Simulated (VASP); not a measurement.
**WS2: single point with PBEsol**

System: WS2, a slab with vacuum.

```xyz
3
Lattice="3.1458 0.0000 0.0000 -1.5729 2.7243 0.0000 0.0000 0.0000 16.1905" Properties=species:S:1:pos:R:3 pbc="T T T"
W     0.0000    1.8162    0.0000
S     1.5729    0.9081   14.6238
S     1.5729    0.9081    1.5667
```

This cell differs from its parent crystal: strain along c alone, the other axes held: -4.5 %, then relaxed in part.

```
Program             : VASP 6.6.1
Task                : single point
Functional          : PBEsol
Potentials or basis : VASP PAW PBE potentials, release 64 (W_sv, S)
Cutoff              : 520 eV
k mesh              : 12 × 12 × 2
Occupations         : gaussian, width 0.02 eV
Spin                : no spin polarisation
```

```yaml
Largest_force: 0.024 eV/Å
Band_gap_on_the_k_mesh: 1.94 eV
```

Forces in eV/Å, atoms in the order of the input:
```
W    0.000  0.000  0.000
S    0.000  0.000 -0.024
S    0.000  0.000  0.024
```

Levels at points of the mesh, in eV from the valence-band top:
```csv
k point,band 11,band 12,band 13,band 14,band 15,band 16
"(0.00, 0.00, 0.00)",-1.57,-1.57,-0.13,2.99,2.99,3.17
"(0.50, 0.00, 0.00)",-2.19,-1.19,-0.96,3.01,3.43,4.09
"(0.00, 0.00, 0.50)",-1.57,-1.57,-0.13,2.99,2.99,3.17
"(0.50, 0.00, 0.50)",-2.19,-1.19,-0.96,3.01,3.43,4.09
```

It took 5.3 min on 1 thread of AMD EPYC 7R43 64-Core Processor (Zen 3), with other jobs on the host, peak memory 0.24 GiB.

Caveat: the cell differs from its parent crystal (strain along c alone, the other axes held: -4.5 %, then relaxed in part); there is no dipole correction, which matters where the two faces differ; the PAW data sets were made with another functional, which shifts forces and pressure a little; spin-orbit coupling is left out, which moves the levels of the heavy elements.
